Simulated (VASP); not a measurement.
# W (C2/c) in VASP: notebook

The runs below take W through single point, with LDA.

Program: VASP 6.6.1. These are calculated values, not measurements. Logs are shortened: lines on timing, memory, paths and dates and some standing lists are left out, and cuts for length are marked.

### 1 The cell of the first run

The typed cell holds 2 atoms: a = 3.083 Å, b = 3.083 Å, c = 4.837 Å, α = 97.29°, β = 97.29°, γ = 127.00°.

### 2 Single point, LDA (17.61 Å³/atom)

Input file INCAR:

```
SYSTEM = W
ALGO = Normal
EDIFF = 1E-6
ENCUT = 520
GGA = CA
ISIF = 2
ISMEAR = -1
LASPH = .TRUE.
LCHARG = .FALSE.
LREAL = .FALSE.
LWAVE = .FALSE.
NBANDS = 21
NELM = 60
PREC = Accurate
SIGMA = 0.1
```

Input file KPOINTS:

```
k-points
0
G
  15 15 8
  0 0 0
```

Input file POSCAR:

```
W
1.0
   -1.9511490562      1.9513332064      1.3757173917
    1.9513332064     -1.9511490562      1.3757173917
    3.2792709151      3.2792709151     -1.3753801202
W
2
Direct
    0.0000223358      0.9999776642      0.0000000000
    0.7499776642      0.2500223358      0.5000000000
```

Potentials or basis: VASP PAW LDA potentials, release 64 (W_sv).

Launch:

```bash
$ cat potpaw_LDA.64/W_sv/POTCAR > POTCAR
$ mpirun -np 1 vasp_std > vasp.out
```

OUTCAR:

```text
SYSTEM = W
   EDIFF = 1E-6
   ENCUT = 520
   GGA = CA
   ISIF = 2
   ISMEAR = -1
   LASPH = .TRUE.
   LREAL = .FALSE.
   NELM = 60
   PREC = Accurate

 ion  position               nearest neighbor table
   1  0.000  1.000  0.000-   2 2.78   2 2.78   2 2.78   2 2.78   2 3.40   2 3.40   2 3.40   2 3.40

   2  0.750  0.250  0.500-   1 2.78   1 2.78   1 2.78   1 2.78   1 3.40   1 3.40   1 3.40   1 3.40

  LATTYP: Found a base centered monoclinic cell.
 ALAT       =     2.7514347957
 B/A-ratio  =     2.0058419524
 C/A-ratio  =     1.7580796649
 COS(beta)  =    -0.2842407477

  Lattice vectors:

 A1 = (  -1.9511490562,   1.9513332064,   1.3757173917)
 A2 = (   1.9513332064,  -1.9511490562,   1.3757173917)
 A3 = (   3.2792709151,   3.2792709151,  -1.3753801202)

Analysis of symmetry for initial positions (statically):
=====================================================================
 Subroutine PRICEL returns:
 Original cell was already a primitive cell.

 Routine SETGRP: Setting up the symmetry group for a
 base centered monoclinic supercell.

 Subroutine GETGRP returns: Found  4 space group operations
 (whereof  2 operations were pure point group operations)
 out of a pool of  4 trial point group operations.

The static configuration has the point symmetry C_2 .
 The point group associated with its full space group is C_2h.

Analysis of symmetry for dynamics (positions and initial velocities):
=====================================================================
 Subroutine PRICEL returns:
 Original cell was already a primitive cell.

 Routine SETGRP: Setting up the symmetry group for a
 base centered monoclinic supercell.

 Subroutine GETGRP returns: Found  4 space group operations
 (whereof  2 operations were pure point group operations)
 out of a pool of  4 trial point group operations.

The dynamic configuration has the point symmetry C_2 .
 The point group associated with its full space group is C_2h.

 Subroutine INISYM returns: Found  4 space group operations
 (whereof  2 operations are pure point group operations),
 and found     1 'primitive' translations

----------------------------------------------------------------------------------------

                                     Primitive cell

  volume of cell :      35.2119

  direct lattice vectors                    reciprocal lattice vectors
    -1.951149056  1.951333206  1.375717392    -0.051907952  0.204339209  0.363436537
     1.951333206 -1.951149056  1.375717392     0.204339209 -0.051907952  0.363436537
     3.279270915  3.279270915 -1.375380120     0.152468636  0.152468636 -0.000020409

  length of vectors
     3.083388114  3.083388114  4.837241564     0.420160760  0.420160760  0.215623214

  position of ions in fractional coordinates (direct lattice)
     0.000022336  0.999977664  1.000000000
     0.749977664  0.250022336  0.500000000

  ion indices of the primitive-cell ions
   primitive index   ion index
                 1           1
                 2           2

----------------------------------------------------------------------------------------

 KPOINTS: k-points

Automatic generation of k-mesh.
 Grid dimensions read from file:
 generate k-points for:   15   15    8

 Generating k-lattice:

  Cartesian coordinates                     Fractional coordinates (reciprocal lattice)
    -0.003460530  0.013622614  0.024229102     0.066666667  0.000000000  0.000000000
     0.013622614 -0.003460530  0.024229102     0.000000000  0.066666667  0.000000000
     0.019058580  0.019058580 -0.000002551    -0.000000000 -0.000000000  0.125000000

  Length of vectors
     0.028010717  0.028010717  0.026952902

  Shift w.r.t. Gamma in fractional coordinates (k-lattice)
     0.000000000  0.000000000  0.000000000

 Subroutine IBZKPT returns following result:
 ===========================================

 Found    488 irreducible k-points:

 Following reciprocal coordinates:
            Coordinates               Weight
  0.000000  0.000000  0.000000      1.000000
  0.066667  0.000000  0.000000      4.000000
  0.133333  0.000000  0.000000      4.000000
  0.200000 -0.000000  0.000000      4.000000
  0.266667  0.000000  0.000000      4.000000
  0.333333 -0.000000  0.000000      4.000000
[... 16 lines left out ...]
  0.133333  0.133333  0.000000      2.000000
  0.200000  0.133333  0.000000      4.000000
 [... further k-points ...]
   k-points           NKPTS =    488   k-points in BZ     NKDIM =    488   number of bands    NBANDS=     21
   number of dos      NEDOS =    301   number of ions     NIONS =      2
   total plane-waves  NPLWV =  20736
   dimension x,y,z NGX =    24 NGY =   24 NGZ =   36
   dimension x,y,z NGXF=    48 NGYF=   48 NGZF=   72
   ions per type =               2
   NGX,Y,Z   is equivalent  to a cutoff of  12.94, 12.94, 12.37 a.u.
   NGXF,Y,Z  is equivalent  to a cutoff of  25.88, 25.88, 24.74 a.u.
 SYSTEM =  W
   PREC   = accura    normal or accurate (medium, high low for compatibility)
   ISTART =      0    job   : 0-new  1-cont  2-samecut
   ICHARG =      2    charge: 1-file 2-atom 10-const
   ISPIN  =      1    spin polarized calculation?
   LNONCOLLINEAR =      F non collinear calculations
   LSORBIT =      F    spin-orbit coupling
   LASPH  =      T    aspherical Exc in radial PAW
   ENCUT  =  520.0 eV  38.22 Ry    6.18 a.u.   5.73  5.73  8.99*2*pi/ulx,y,z
   NELM   =     60;   NELMIN=  2; NELMDL= -5     # of ELM steps
   EDIFF  = 0.1E-05   stopping-criterion for ELM
   LREAL  =      F    real-space projection
   EDIFFG = 0.1E-04   stopping-criterion for IOM
   NSW    =      0    number of steps for IOM
   IBRION =     -1    ionic relax: 0-MD 1-quasi-New 2-CG
   NFREE  =      0    steps in history (QN), initial steepest desc. (CG)
   ISIF   =      2    stress and relaxation
   ISYM   =      2    0-nonsym 1-usesym 2-fastsym
   POTIM  = 0.5000    time-step for ionic-motion
   TEBEG  =    0.0;   TEEND  =   0.0 temperature during run
   PSTRESS=    0.0 pullay stress
   NELECT =      28.0000    total number of electrons
   NUPDOWN=      -1.0000    fix difference up-down
   EMIN   =  10.00;   EMAX   =-10.00  energy-range for DOS
   EFERMI =   0.00;   METHOD = LEGACY
   ISMEAR =    -1;   SIGMA  =   0.10  broadening in eV -4-tet -1-fermi 0-gaus
   EFERMI_NEDOS =   21; number of points for ismear=-14 and -15
   IALGO  =     38    algorithm
   IMIX   =      4    mixing-type and parameters
     AMIX     =   0.40;   BMIX     =  1.00
     AMIX_MAG =   1.60;   BMIX_MAG =  1.00
  volume/ion in A,a.u.               =      17.61       118.81
  Fermi-wavevector in a.u.,A,eV,Ry     =   1.516693  2.866134 31.298258  2.300357
  Thomas-Fermi vector in A             =   2.626048
   LORBIT       =      0    0 simple, 1 ext, 2 COOP (PROOUT), +10 PAW based schemes
   GGA     = CA    functional components
   LHFCALC =     F    Hartree Fock is set to
   AEXX    =    0.0000 exact exchange contribution
   IVDW    =     0    specifies the selected vdW correction
   LEPSILON=     F    determine dielectric tensor
   LRPA    =     F    only Hartree local field effects (RPA)
 non-spin polarized calculation
  energy-cutoff  :      520.00
  volume of cell :       35.21
 maximum number of plane-waves:       963
   NGX = 11   NGY = 11   NGZ = 17

 number of electron      28.0000001 magnetization

 Free energy of the ion-electron system (eV)
  ---------------------------------------------------
  ext. energy  EPLUGINS =         0.00000000
  ---------------------------------------------------
  free energy    TOTEN  =       -27.30531763 eV

  energy without entropy =      -27.26800975  energy(sigma->0) =      -27.28666369

 E-fermi :   9.5606     XC(G=0): -13.2293

 val. band max:        9.5535312154   @ k =   0.2667   0.0000   0.5000
 cond. band min:       9.5673500853   @ k =  -0.1333  -0.1333   0.3750
 fundamental gap:      0.0138188698
 Fermi energy:         9.5606269241

 k-point     1 :       0.0000    0.0000    0.0000
  band No.  band energies     occupation
      1     -63.9953      2.00000
      2     -63.8922      2.00000
      3     -28.9095      2.00000
      4     -28.2871      2.00000
      5     -28.0204      2.00000
      6     -27.9184      2.00000
[... 13 lines left out ...]
     20      14.2440      0.00000
     21      19.2661      0.00000

 k-point     2 :       0.0667    0.0000    0.0000
  band No.  band energies     occupation
      1     -63.9913      2.00000
      2     -63.8901      2.00000
      3     -28.8954      2.00000
      4     -28.2919      2.00000
      5     -28.0299      2.00000
      6     -27.9569      2.00000
[... 13 lines left out ...]
     20      14.3218      0.00000
     21      19.2179      0.00000

 k-point     3 :       0.1333    0.0000    0.0000
  band No.  band energies     occupation
      1     -63.9801      2.00000
      2     -63.8845      2.00000
      3     -28.8557      2.00000
      4     -28.3066      2.00000
      5     -28.0946      2.00000
      6     -28.0643      2.00000
[... 13 lines left out ...]
     20      14.8267      0.00000
     21      19.1568      0.00000

 k-point     4 :       0.2000   -0.0000    0.0000
  band No.  band energies     occupation
      1     -63.9633      2.00000
      2     -63.8765      2.00000
      3     -28.7984      2.00000
      4     -28.3436      2.00000
      5     -28.2435      2.00000
      6     -28.2136      2.00000
[... 13 lines left out ...]
     20      15.6378      0.00000
     21      19.2736      0.00000

 k-point     5 :       0.2667    0.0000    0.0000
  band No.  band energies     occupation
      1     -63.9435      2.00000
      2     -63.8676      2.00000
      3     -28.7403      2.00000
      4     -28.4843      2.00000
      5     -28.3859      2.00000
      6     -28.3005      2.00000
[... 13 lines left out ...]
     20      16.0828      0.00000
     21      19.7566      0.00000
[... 382 lines left out ...]
     20      15.1327      0.00000
     21      18.9108      0.00000

 k-point    22 :      -0.0667    0.0667    0.0000
  band No.  band energies     occupation
      1     -63.9931      2.00000
      2     -63.8922      2.00000
      3     -28.8968      2.00000
      4     -28.3037      2.00000
      5     -28.0435      2.00000
      6     -27.9302      2.00000
[... 13 lines left out ...]
     20      14.6579      0.00000
     21      19.0789      0.00000

 k-point    23 :       0.1333    0.1333    0.0000
  band No.  band energies     occupation
      1     -63.9498      2.00000
      2     -63.8669      2.00000
      3     -28.7619      2.00000
      4     -28.4376      2.00000
      5     -28.3845      2.00000
      6     -28.2916      2.00000
[... 13 lines left out ...]
     20      15.5961      0.00000
     21      19.8164      0.00000

 k-point    24 :       0.2000    0.1333    0.0000
  band No.  band energies     occupation
      1     -63.9312      2.00000
      2     -63.8586      2.00000
      3     -28.7120      2.00000
      4     -28.6147      2.00000
      5     -28.5322      2.00000
      6     -28.3120      2.00000
[... 13 lines left out ...]
     20      15.8833      0.00000
     21      20.3838      0.00000

 [... further k-points ...]

------------------------ aborting loop because EDIFF is reached ----------------------------------------

  FORCE on cell =-STRESS in cart. coord.  units (eV):
  Direction    XX          YY          ZZ          XY          YZ          ZX
  --------------------------------------------------------------------------------------
  -------------------------------------------------------------------------------------
  Total       -5.9712859     -5.9712859     -6.0131308     -0.3436627     -0.0007150     -0.0007149
  in kB     -271.6994745   -271.6994745   -273.6034587    -15.6369946     -0.0325323     -0.0325307
  external PRESSURE =    -272.3341359 kB  Pullay stress =       0.0000000 kB

 VOLUME and BASIS-vectors are now :
 -----------------------------------------------------------------------------
  energy-cutoff  :      520.00
  volume of cell :       35.21
      direct lattice vectors                 reciprocal lattice vectors
    -1.951149056  1.951333206  1.375717392    -0.051907952  0.204339209  0.363436537
     1.951333206 -1.951149056  1.375717392     0.204339209 -0.051907952  0.363436537
     3.279270915  3.279270915 -1.375380120     0.152468636  0.152468636 -0.000020409

 POSITION                                       TOTAL-FORCE (eV/Angst)
 -----------------------------------------------------------------------------------
      1.95125     -1.95106      1.37572        -0.000710      0.000710      0.000000
      0.66419      2.61526      0.68803         0.000710     -0.000710     -0.000000
 -----------------------------------------------------------------------------------
    total drift:                               -0.000000     -0.000000      0.000000

  FREE ENERGIE OF THE ION-ELECTRON SYSTEM (eV)
  ---------------------------------------------------
  free  energy   TOTEN  =       -27.3053176271 eV

  energy  without entropy=      -27.2680097496  energy(sigma->0) =      -27.28666369
```

Wall time 3.6 min (1 thread of Intel Xeon 8259CL, shared host); peak memory 0.37 GiB.

What came out:

| Item | Value |
| --- | --- |
| Free energy | -27.3053 eV |
| Pressure | -27.2 GPa |
| Band gap on the k mesh | zero (bands 14 and 15 overlap by 1.01 eV) |

Stress tensor (GPa, compression positive):
```
-27.17  -1.56   0.00
 -1.56 -27.17   0.00
  0.00   0.00 -27.36
```

Caveat: the cell stands under tension; spin-orbit coupling is left out, which moves the levels of the heavy elements.

### 3 Single point, LDA

This run uses another cell than the first one, of 15.72 Å³/atom.

Input file INCAR:

```
PREC = Accurate
ENCUT = 520
EDIFF = 1E-7
ISMEAR = -1
SIGMA = 0.1
LREAL = False
LASPH = True
NELM = 60
ALGO = Normal
ISIF = 2
LWAVE = False
LCHARG = False
GGA = CA
NBANDS = 21
ISYM = 0
```

Input file KPOINTS:

```
regular mesh
0
Gamma
  13 13 9
```

Input file POSCAR:

```
W
1.0
   -1.8788168247      1.8789941482      1.3247173369
    1.8789941482     -1.8788168247      1.3247173369
    3.1577030718      3.1577030718     -1.3243925686
W
2
Direct
    0.0000223358      0.9999776642      0.0000000000
    0.7499776642      0.2500223358      0.5000000000
```

Potentials or basis: VASP PAW LDA potentials, release 64 (W_sv).

Launch:

```bash
$ cat potpaw_LDA.64/W_sv/POTCAR > POTCAR
$ mpirun -np 1 vasp_std > vasp.out
```

OUTCAR:

```text
PREC = Accurate
   ENCUT = 520
   EDIFF = 1E-7
   ISMEAR = -1
   LREAL = False
   LASPH = True
   NELM = 60
   ISIF = 2
   GGA = CA
   ISYM = 0

 ion  position               nearest neighbor table
   1  0.000  1.000  0.000-   2 2.68   2 2.68   2 2.68   2 2.68   2 3.27   2 3.27   2 3.27   2 3.27

   2  0.750  0.250  0.500-   1 2.68   1 2.68   1 2.68   1 2.68   1 3.27   1 3.27   1 3.27   1 3.27

IMPORTANT INFORMATION: All symmetrisations will be switched off!
NOSYMM: (Re-)initialisation of all symmetry stuff for point group C_1.
[... 729 lines left out ...]

  FORCE on cell =-STRESS in cart. coord.  units (eV):
  Direction    XX          YY          ZZ          XY          YZ          ZX
  --------------------------------------------------------------------------------------
  -------------------------------------------------------------------------------------
  Total        0.3506106      0.3506105      0.3722650      0.0306939     -0.0002567     -0.0002574
  in kB       17.8675078     17.8675012     18.9710412      1.5641940     -0.0130817     -0.0131181
  external PRESSURE =      18.2353501 kB  Pullay stress =       0.0000000 kB

 VOLUME and BASIS-vectors are now :
 -----------------------------------------------------------------------------
  energy-cutoff  :      520.00
  volume of cell :       31.44
      direct lattice vectors                 reciprocal lattice vectors
    -1.878816825  1.878994148  1.324717337    -0.053906347  0.212206027  0.377428415
     1.878994148 -1.878816825  1.324717337     0.212206027 -0.053906347  0.377428415
     3.157703072  3.157703072 -1.324392569     0.158338499  0.158338499 -0.000021195

 POSITION                                       TOTAL-FORCE (eV/Angst)
 -----------------------------------------------------------------------------------
      1.87891     -1.87873      1.32472         0.000050     -0.000050     -0.000000
      0.63957      2.51831      0.66252        -0.000050      0.000050      0.000000
 -----------------------------------------------------------------------------------
    total drift:                                0.000000      0.000001     -0.000000

  FREE ENERGIE OF THE ION-ELECTRON SYSTEM (eV)
  ---------------------------------------------------
  free  energy   TOTEN  =       -27.6343777711 eV

  energy  without entropy=      -27.5961591037  energy(sigma->0) =      -27.61526844
```

OSZICAR:

```text
N       E                     dE             d eps       ncg     rms          rms(c)
DAV:   1     0.270215360175E+03    0.27022E+03   -0.15710E+04 31970   0.156E+03
DAV:   2    -0.197924080142E+02   -0.29001E+03   -0.28203E+03 34671   0.459E+02
DAV:   3    -0.288017952176E+02   -0.90094E+01   -0.88475E+01 36455   0.800E+01
DAV:   4    -0.288821879776E+02   -0.80393E-01   -0.80348E-01 34870   0.811E+00
DAV:   5    -0.288829838900E+02   -0.79591E-03   -0.79591E-03 36353   0.829E-01    0.303E+01
DAV:   6    -0.278984187012E+02    0.98457E+00   -0.11442E+00 35752   0.991E+00    0.123E+01
DAV:   7    -0.276451926307E+02    0.25323E+00   -0.57593E-01 36795   0.644E+00    0.654E-01
DAV:   8    -0.276344620102E+02    0.10731E-01   -0.13106E-02 33008   0.121E+00    0.869E-02
DAV:   9    -0.276343730593E+02    0.88951E-04   -0.24645E-04 39633   0.137E-01    0.573E-02
DAV:  10    -0.276343780354E+02   -0.49762E-05   -0.21332E-05 34970   0.451E-02    0.711E-03
DAV:  11    -0.276343778042E+02    0.23117E-06   -0.23562E-06 36977   0.181E-02    0.318E-03
DAV:  12    -0.276343777711E+02    0.33150E-07   -0.54047E-07 32317   0.946E-03
   1 F= -.27634378E+02 E0= -.27615268E+02  d E =-.382187E-01
```

stdout:

```text
POSCAR found type information on POSCAR W
 POSCAR found :  1 types and       2 ions
 scaLAPACK will be used
 LDA part: xc-table for (Slater(with rela. corr.)+CA(PZ))
 , standard interpolation
 POSCAR, INCAR and KPOINTS ok, starting setup
 FFT: planning ... GRIDC
 FFT: planning ... GRID_SOFT
 FFT: planning ... GRID
 WAVECAR not read
 entering main loop
```

Wall time 5.8 min (1 thread of Intel Xeon 8259CL, shared host); peak memory 0.46 GiB.

What came out:

- Free energy: -27.6344 eV
- Pressure: 1.8 GPa
- Band gap on the k mesh: zero (bands 14 and 15 overlap by 1.30 eV)

Levels at points of the mesh, in eV from the Fermi level:
```tsv
k point	band 11	band 12	band 13	band 14	band 15	band 16	band 17	band 18
(0.00, 0.00, 0.00)	-2.46	-2.11	-0.79	0.67	0.95	1.19	1.49	2.95
```

Caveat: spin-orbit coupling is left out, which moves the levels of the heavy elements.
